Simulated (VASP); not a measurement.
# Cd (P6_3/mmc) in VASP: notebook

Runs on Cd. Level: PBEsol. Tasks: single point, relaxation of cell and atoms.

Everything below comes from runs of VASP 6.6.1. Logs are shortened: lines on timing, memory, paths and dates and some standing lists are left out, and cuts for length are marked.

## Step 1: The cell of the first run

The structure is hexagonal, space group P6_3/mmc (No. 194). The conventional cell has a = 2.929 Å, b = 2.929 Å, c = 5.737 Å, α = 90.00°, β = 90.00°, γ = 120.00°. Cd (site symmetry -6m2) has 12 Cd at 2.93 to 3.33 Å within 3.9 Å.

## Step 2: Single point, PBEsol

INCAR

```
SYSTEM = Cd
ALGO = Normal ; EDIFF = 1E-6
ENCUT = 500 ; GGA = PS
GGA_COMPAT = .False. ; ISIF = 2
ISMEAR = 0 ; LASPH = .True.
LCHARG = .False. ; LREAL = .False.
LWAVE = .False. ; NBANDS = 19
NELM = 120 ; PREC = Accurate
SIGMA = 0.05
```

KPOINTS

```
k-points
0
Gamma
  14 14 6
  0 0 0
```

POSCAR

```
Cd
1.0
    2.9286666699      0.0000000000      0.0000000000
   -1.4643333349      2.5362997353      0.0000000000
    0.0000000000      0.0000000000      5.7371024536
Cd
2
Direct
    0.3333333333      0.6666666667      0.7500000000
    0.6666666667      0.3333333333      0.2500000000
```

Potentials or basis: VASP PAW PBE potentials, release 64 (Cd).

Launch:

```
cat potpaw_PBE.64/Cd/POTCAR > POTCAR
mpirun -np 1 vasp_std > vasp.out
```

OUTCAR:

```text
SYSTEM = Cd
   EDIFF = 1E-6
   ENCUT = 500
   GGA = PS
   ISIF = 2
   ISMEAR = 0
   LASPH = .True.
   LREAL = .False.
   NELM = 120
   PREC = Accurate

 ion  position               nearest neighbor table
   1  0.333  0.667  0.750-   2 3.33   2 3.33   2 3.33   2 3.33   2 3.33   2 3.33
   2  0.667  0.333  0.250-   1 3.33   1 3.33   1 3.33   1 3.33   1 3.33   1 3.33

  LATTYP: Found a hexagonal cell.
 ALAT       =     2.9286666699
 C/A-ratio  =     1.9589468862

  Lattice vectors:

 A1 = (   2.9286666699,   0.0000000000,   0.0000000000)
 A2 = (  -1.4643333349,   2.5362997353,   0.0000000000)
 A3 = (   0.0000000000,   0.0000000000,   5.7371024536)

Analysis of symmetry for initial positions (statically):
=====================================================================
 Subroutine PRICEL returns:
 Original cell was already a primitive cell.

 Routine SETGRP: Setting up the symmetry group for a
 hexagonal supercell.

 Subroutine GETGRP returns: Found 24 space group operations
 (whereof 12 operations were pure point group operations)
 out of a pool of 24 trial point group operations.

The static configuration has the point symmetry D_3d.
 The point group associated with its full space group is D_6h.

Analysis of symmetry for dynamics (positions and initial velocities):
=====================================================================
 Subroutine PRICEL returns:
 Original cell was already a primitive cell.

 Routine SETGRP: Setting up the symmetry group for a
 hexagonal supercell.

 Subroutine GETGRP returns: Found 24 space group operations
 (whereof 12 operations were pure point group operations)
 out of a pool of 24 trial point group operations.

The dynamic configuration has the point symmetry D_3d.
 The point group associated with its full space group is D_6h.

 Subroutine INISYM returns: Found 24 space group operations
 (whereof 12 operations are pure point group operations),
 and found     1 'primitive' translations

----------------------------------------------------------------------------------------

                                     Primitive cell

  volume of cell :      42.6151

  direct lattice vectors                    reciprocal lattice vectors
     2.928666670  0.000000000  0.000000000     0.341452310  0.197137583  0.000000000
    -1.464333335  2.536299735  0.000000000     0.000000000  0.394275166  0.000000000
     0.000000000  0.000000000  5.737102454     0.000000000  0.000000000  0.174304016

  length of vectors
     2.928666670  2.928666670  5.737102454     0.394275166  0.394275166  0.174304016

  position of ions in fractional coordinates (direct lattice)
     0.333333333  0.666666667  0.750000000
     0.666666667  0.333333333  0.250000000

  ion indices of the primitive-cell ions
   primitive index   ion index
                 1           1
                 2           2

----------------------------------------------------------------------------------------

 KPOINTS: k-points

Automatic generation of k-mesh.
 Grid dimensions read from file:
 generate k-points for:   14   14    6

 Generating k-lattice:

  Cartesian coordinates                     Fractional coordinates (reciprocal lattice)
     0.024389451  0.014081256  0.000000000     0.071428571  0.000000000  0.000000000
     0.000000000  0.028162512  0.000000000     0.000000000  0.071428571  0.000000000
     0.000000000  0.000000000  0.029050669     0.000000000  0.000000000  0.166666667

  Length of vectors
     0.028162512  0.028162512  0.029050669

  Shift w.r.t. Gamma in fractional coordinates (k-lattice)
     0.000000000  0.000000000  0.000000000

 Subroutine IBZKPT returns following result:
 ===========================================

 Found     96 irreducible k-points:

 Following reciprocal coordinates:
            Coordinates               Weight
  0.000000  0.000000  0.000000      1.000000
  0.071429  0.000000  0.000000      6.000000
  0.142857  0.000000  0.000000      6.000000
  0.214286  0.000000  0.000000      6.000000
  0.285714  0.000000  0.000000      6.000000
  0.357143  0.000000  0.000000      6.000000
[... 16 lines left out ...]
  0.285714  0.285714  0.000000      6.000000
  0.357143  0.285714  0.000000      6.000000
 [... further k-points ...]
   k-points           NKPTS =     96   k-points in BZ     NKDIM =     96   number of bands    NBANDS=     19
   number of dos      NEDOS =    301   number of ions     NIONS =      2
   total plane-waves  NPLWV =  24192
   dimension x,y,z NGX =    24 NGY =   24 NGZ =   42
   dimension x,y,z NGXF=    48 NGYF=   48 NGZF=   84
   ions per type =               2
   NGX,Y,Z   is equivalent  to a cutoff of  13.62, 13.62, 12.17 a.u.
   NGXF,Y,Z  is equivalent  to a cutoff of  27.25, 27.25, 24.34 a.u.
 SYSTEM =  Cd
   PREC   = accura    normal or accurate (medium, high low for compatibility)
   ISTART =      0    job   : 0-new  1-cont  2-samecut
   ICHARG =      2    charge: 1-file 2-atom 10-const
   ISPIN  =      1    spin polarized calculation?
   LNONCOLLINEAR =      F non collinear calculations
   LSORBIT =      F    spin-orbit coupling
   LASPH  =      T    aspherical Exc in radial PAW
   ENCUT  =  500.0 eV  36.75 Ry    6.06 a.u.   5.34  5.34 10.46*2*pi/ulx,y,z
   NELM   =    120;   NELMIN=  2; NELMDL= -5     # of ELM steps
   EDIFF  = 0.1E-05   stopping-criterion for ELM
   LREAL  =      F    real-space projection
[... 7 lines left out ...]
   TEBEG  =    0.0;   TEEND  =   0.0 temperature during run
   PSTRESS=    0.0 pullay stress
   NELECT =      24.0000    total number of electrons
   NUPDOWN=      -1.0000    fix difference up-down
   EMIN   =  10.00;   EMAX   =-10.00  energy-range for DOS
   EFERMI =   0.00;   METHOD = LEGACY
   ISMEAR =     0;   SIGMA  =   0.05  broadening in eV -4-tet -1-fermi 0-gaus
   EFERMI_NEDOS =   21; number of points for ismear=-14 and -15
   IALGO  =     38    algorithm
   IMIX   =      4    mixing-type and parameters
     AMIX     =   0.40;   BMIX     =  1.00
     AMIX_MAG =   1.60;   BMIX_MAG =  1.00
  volume/ion in A,a.u.               =      21.31       143.79
  Fermi-wavevector in a.u.,A,eV,Ry     =   1.351940  2.554797 24.867950  1.827743
  Thomas-Fermi vector in A             =   2.479320
   LORBIT       =      0    0 simple, 1 ext, 2 COOP (PROOUT), +10 PAW based schemes
   GGA     = PS    functional components
   LHFCALC =     F    Hartree Fock is set to
   AEXX    =    0.0000 exact exchange contribution
   IVDW    =     0    specifies the selected vdW correction
   LEPSILON=     F    determine dielectric tensor
   LRPA    =     F    only Hartree local field effects (RPA)
 non-spin polarized calculation
 Gauss-broadening in eV      SIGMA  =   0.05
  energy-cutoff  :      500.00
  volume of cell :       42.62
 maximum number of plane-waves:      1101
 NGX is ok and might be reduce to    24

 number of electron      23.9999999 magnetization

 Free energy of the ion-electron system (eV)
  ---------------------------------------------------
  ext. energy  EPLUGINS =         0.00000000
  ---------------------------------------------------
  free energy    TOTEN  =        -2.38193158 eV

  energy without entropy =       -2.38079348  energy(sigma->0) =       -2.38136253

 E-fermi :   2.8820     XC(G=0): -11.2682

 val. band max:        2.8409130647   @ k =   0.3571   0.2857   0.1667
 cond. band min:       2.8849509249   @ k =   0.2143   0.1429   0.0000
 fundamental gap:      0.0440378601
 Fermi energy:         2.8819600395

 k-point     1 :       0.0000    0.0000    0.0000
  band No.  band energies     occupation
      1      -7.0868      2.00000
      2      -6.8684      2.00000
      3      -6.3787      2.00000
      4      -6.3787      2.00000
      5      -6.3350      2.00000
      6      -6.3350      2.00000
[... 11 lines left out ...]
     18      18.5418      0.00000
     19      18.9470      0.00000

 k-point     2 :       0.0714    0.0000    0.0000
  band No.  band energies     occupation
      1      -7.0257      2.00000
      2      -6.8022      2.00000
      3      -6.4022      2.00000
      4      -6.3568      2.00000
      5      -6.3266      2.00000
      6      -6.2842      2.00000
[... 11 lines left out ...]
     18      17.6470      0.00000
     19      19.4034      0.00000

 k-point     3 :       0.1429    0.0000    0.0000
  band No.  band energies     occupation
      1      -6.8923      2.00000
      2      -6.6809      2.00000
      3      -6.4615      2.00000
      4      -6.3695      2.00000
      5      -6.1778      2.00000
      6      -6.1396      2.00000
[... 11 lines left out ...]
     18      17.1814      0.00000
     19      18.0350      0.00000

 k-point     4 :       0.2143    0.0000    0.0000
  band No.  band energies     occupation
      1      -6.8725      2.00000
      2      -6.6708      2.00000
      3      -6.4307      2.00000
      4      -6.2405      2.00000
      5      -6.1882      2.00000
      6      -5.9555      2.00000
[... 11 lines left out ...]
     18      15.8061      0.00000
     19      16.8635      0.00000

 k-point     5 :       0.2857    0.0000    0.0000
  band No.  band energies     occupation
      1      -6.9822      2.00000
      2      -6.8014      2.00000
      3      -6.4352      2.00000
      4      -6.2560      2.00000
      5      -6.1053      2.00000
      6      -6.0134      2.00000
[... 11 lines left out ...]
     18      15.6447      0.00000
     19      16.5657      0.00000

 k-point     6 :       0.3571    0.0000    0.0000
  band No.  band energies     occupation
      1      -7.1061      2.00000
      2      -6.9326      2.00000
      3      -6.6337      2.00000
      4      -6.2339      2.00000
      5      -6.1064      2.00000
      6      -5.9960      2.00000
[... 11 lines left out ...]
     18      16.3547      0.00000
     19      16.8452      0.00000

 k-point     7 :       0.4286    0.0000    0.0000
  band No.  band energies     occupation
      1      -7.1954      2.00000
      2      -7.0239      2.00000
      3      -6.7595      2.00000
      4      -6.3201      2.00000
      5      -6.0323      2.00000
      6      -6.0062      2.00000
[... 11 lines left out ...]
     18      16.1784      0.00000
     19      16.2299      0.00000

 k-point     8 :       0.5000    0.0000    0.0000
  band No.  band energies     occupation
      1      -7.2275      2.00000
      2      -7.0563      2.00000
      3      -6.8024      2.00000
      4      -6.3504      2.00000
      5      -6.0451      2.00000
      6      -5.9704      2.00000
[... 256 lines left out ...]
 k-point    20 :       0.2143    0.2143    0.0000
  band No.  band energies     occupation
      1      -6.6778      2.00000
      2      -6.6140      2.00000
      3      -6.5607      2.00000
      4      -6.2939      2.00000
      5      -6.2689      2.00000
      6      -6.1207      2.00000
[... 11 lines left out ...]
     18      12.3262      0.00000
     19      13.2132      0.00000

 k-point    21 :       0.2857    0.2143    0.0000
  band No.  band energies     occupation
      1      -6.7130      2.00000
      2      -6.6401      2.00000
      3      -6.5730      2.00000
      4      -6.3233      2.00000
      5      -6.1526      2.00000
      6      -6.1078      2.00000
[... 11 lines left out ...]
     18      11.2667      0.00000
     19      12.5522      0.00000

 k-point    22 :       0.3571    0.2143    0.0000
  band No.  band energies     occupation
      1      -6.7494      2.00000
      2      -6.6812      2.00000
      3      -6.5678      2.00000
      4      -6.3029      2.00000
      5      -6.2016      2.00000
      6      -6.0248      2.00000
[... 11 lines left out ...]
     18      10.9473      0.00000
     19      12.3168      0.00000

 k-point    23 :       0.2857    0.2857    0.0000
  band No.  band energies     occupation
      1      -6.6406      2.00000
      2      -6.5195      2.00000
      3      -6.4601      2.00000
      4      -6.3260      2.00000
      5      -6.2022      2.00000
      6      -6.0935      2.00000
[... 11 lines left out ...]
     18       9.7815      0.00000
     19      11.2563      0.00000

 k-point    24 :       0.3571    0.2857    0.0000
  band No.  band energies     occupation
      1      -6.6356      2.00000
      2      -6.4710      2.00000
      3      -6.3409      2.00000
      4      -6.2858      2.00000
      5      -6.2798      2.00000
      6      -6.1233      2.00000
[... 11 lines left out ...]
     18       8.8632      0.00000
     19      10.9226      0.00000

 [... further k-points ...]

------------------------ aborting loop because EDIFF is reached ----------------------------------------

  FORCE on cell =-STRESS in cart. coord.  units (eV):
  Direction    XX          YY          ZZ          XY          YZ          ZX
  --------------------------------------------------------------------------------------
  -------------------------------------------------------------------------------------
  Total        0.1300616      0.1300616      0.0577538      0.0000000     -0.0000000      0.0000000
  in kB        4.8898603      4.8898603      2.1713425      0.0000000     -0.0000000      0.0000000
  external PRESSURE =       3.9836877 kB  Pullay stress =       0.0000000 kB

 VOLUME and BASIS-vectors are now :
 -----------------------------------------------------------------------------
  energy-cutoff  :      500.00
  volume of cell :       42.62
      direct lattice vectors                 reciprocal lattice vectors
     2.928666670  0.000000000  0.000000000     0.341452310  0.197137583  0.000000000
    -1.464333335  2.536299735  0.000000000     0.000000000  0.394275166  0.000000000
     0.000000000  0.000000000  5.737102454     0.000000000  0.000000000  0.174304016

 POSITION                                       TOTAL-FORCE (eV/Angst)
 -----------------------------------------------------------------------------------
     -0.00000      1.69087      4.30283        -0.000000     -0.000000      0.000000
      1.46433      0.84543      1.43428         0.000000      0.000000      0.000000
 -----------------------------------------------------------------------------------
    total drift:                               -0.000000      0.000000     -0.000000

  FREE ENERGIE OF THE ION-ELECTRON SYSTEM (eV)
  ---------------------------------------------------
  free  energy   TOTEN  =        -2.3819315785 eV

  energy  without entropy=       -2.3807934777  energy(sigma->0) =       -2.38136253
```

Wall time 36 s (1 thread of Intel Xeon (Emerald Rapids), shared host); peak memory 0.2 GiB.

What came out:

| Property | Result |
| --- | --- |
| Free energy | -2.3819 eV |
| Pressure | 0.4 GPa |
| Band gap on the k mesh | zero (bands 12 and 13 overlap by 4.81 eV) |

Stress tensor (GPa, compression positive):
```
0.49 0.00 0.00
0.00 0.49 0.00
0.00 0.00 0.22
```

Levels at points of the mesh, in eV from the Fermi level:
| k point | band 8 | band 9 | band 10 | band 11 | band 12 | band 13 | band 14 | band 15 | band 16 | band 17 |
| --- | --- | --- | --- | --- | --- | --- | --- | --- | --- | --- |
| (0.00, 0.00, 0.00) | -8.64 | -8.64 | -8.42 | -8.42 | -3.43 | -3.25 | 9.64 | 14.09 | 14.87 | 15.66 |
| (0.50, 0.00, 0.00) | -8.47 | -8.10 | -8.09 | -2.29 | -1.68 | 1.82 | 3.03 | 3.11 | 5.23 | 8.87 |
| (0.00, 0.00, 0.50) | -8.52 | -8.52 | -8.52 | -7.51 | -7.51 | 3.14 | 3.14 | 15.18 | 15.18 | 16.55 |
| (0.50, 0.00, 0.50) | -8.45 | -8.09 | -8.09 | -1.55 | -1.55 | 0.25 | 0.25 | 7.75 | 7.75 | 10.42 |

Caveat: the PAW data sets were made with another functional, which shifts forces and pressure a little.

## Step 3: Relaxation of cell and atoms, PBEsol

This run uses another cell than the first one, of 21.61 Å³/atom.

INCAR

```
SYSTEM = Cd
PREC     = Accurate       ! precision mode
ENCUT    = 500            ! plane-wave cutoff, eV
EDIFF    = 1E-7           ! SCF threshold, eV
ISMEAR   = 0              ! smearing method
SIGMA    = 0.05           ! smearing width, eV
LREAL    = .FALSE.        ! projectors in reciprocal space
LASPH    = .TRUE.         ! aspherical terms in the spheres
NELM     = 120            ! most SCF steps
ALGO     = Normal         ! electronic algorithm
ISIF     = 3              ! what is computed and relaxed
LWAVE    = .FALSE.        ! write WAVECAR
LCHARG   = .FALSE.        ! write CHGCAR
GGA      = PS             ! functional
IBRION   = 2              ! ionic algorithm
NSW      = 80             ! ionic steps
EDIFFG   = -0.01          ! ionic threshold
GGA_COMPAT= .FALSE.      
NELMIN   = 4
```

KPOINTS

```
Automatic mesh
0
G
  14 14 6
  0 0 0
```

POSCAR

```
Cd
1.0
    2.9800000000      0.0000000000      0.0000000000
   -1.4900000000      2.5807557033      0.0000000000
    0.0000000000      0.0000000000      5.6202800000
Cd
2
Direct
    0.3333333333      0.6666666667      0.7500000000
    0.6666666667      0.3333333333      0.2500000000
```

Potentials or basis: VASP PAW PBE potentials, release 64 (Cd).

Launch:

```
cat potpaw_PBE.64/Cd/POTCAR > POTCAR
mpirun -np 1 vasp_std > vasp.out
```

It took 4.2 min on 1 thread of Intel Xeon (Emerald Rapids), shared host; peak memory 0.21 GiB.

The run converged. Its results:

- Free energy: -2.3822 eV
- Relaxed volume: 21.43 Å³/atom
- Relaxed cell: a = 2.936 Å, b = 2.936 Å, c = 5.742 Å, α = 90.00°, β = 90.00°, γ = 120.00°
- Space group after relaxing (to 0.1 Å): P6_3/mmc (No. 194)
- Energy gained by relaxing: 3.2 meV/atom
- Ionic steps: 16
- Pressure after relaxing: 0.0 GPa
- Band gap on the k mesh: zero (bands 12 and 13 overlap by 4.76 eV)

The path:
```
step  energy change (eV)  largest force (eV/Å)  pressure (GPa)  volume (Å³)
   1              0.0000                0.0000           -1.18        43.22
   2             -0.0035                0.0000            0.30        42.24
   3             -0.0036                0.0000            0.07        42.37
   4             -0.0036                0.0000            0.11        42.36
   5             -0.0039                0.0000            0.14        42.38
   6             -0.0050                0.0000            0.23        42.46
   7             -0.0060                0.0000            0.40        42.61
   8             -0.0060                0.0000            0.36        42.57
   9             -0.0061                0.0000            0.37        42.59
  10             -0.0063                0.0000            0.19        42.76
  11             -0.0063                0.0000            0.10        42.83
  12             -0.0063                0.0000            0.10        42.82
  13             -0.0063                0.0000            0.16        42.79
  14             -0.0063                0.0000            0.11        42.82
  15             -0.0064                0.0000            0.06        42.84
  16             -0.0064                0.0000            0.00        42.86
```

Final structure:
```
CELL_PARAMETERS angstrom
2.93567 0.00000 0.00000
-1.46784 2.54236 0.00000
0.00000 0.00000 5.74216
ATOMIC_POSITIONS crystal
Cd 0.33333 0.66667 0.75000
Cd 0.66667 0.33333 0.25000
```

Levels at points of the mesh, in eV from the Fermi level:
| k point | band 8 | band 9 | band 10 | band 11 | band 12 | band 13 | band 14 | band 15 | band 16 |
| --- | --- | --- | --- | --- | --- | --- | --- | --- | --- |
| (0.00, 0.00, 0.00) | -8.63 | -8.63 | -8.42 | -8.42 | -3.41 | -3.22 | 9.65 | 14.07 | 14.83 |
| (0.50, 0.00, 0.00) | -8.46 | -8.10 | -8.08 | -2.27 | -1.69 | 1.81 | 3.03 | 3.08 | 5.21 |
| (0.00, 0.00, 0.50) | -8.51 | -8.51 | -8.51 | -7.47 | -7.47 | 3.15 | 3.15 | 15.14 | 15.14 |
| (0.50, 0.00, 0.50) | -8.45 | -8.09 | -8.09 | -1.53 | -1.53 | 0.22 | 0.22 | 7.74 | 7.74 |

Caveat: the PAW data sets were made with another functional, which shifts forces and pressure a little.

The gap in the log of VASP goes by the Fermi energy; the results here count the filled bands.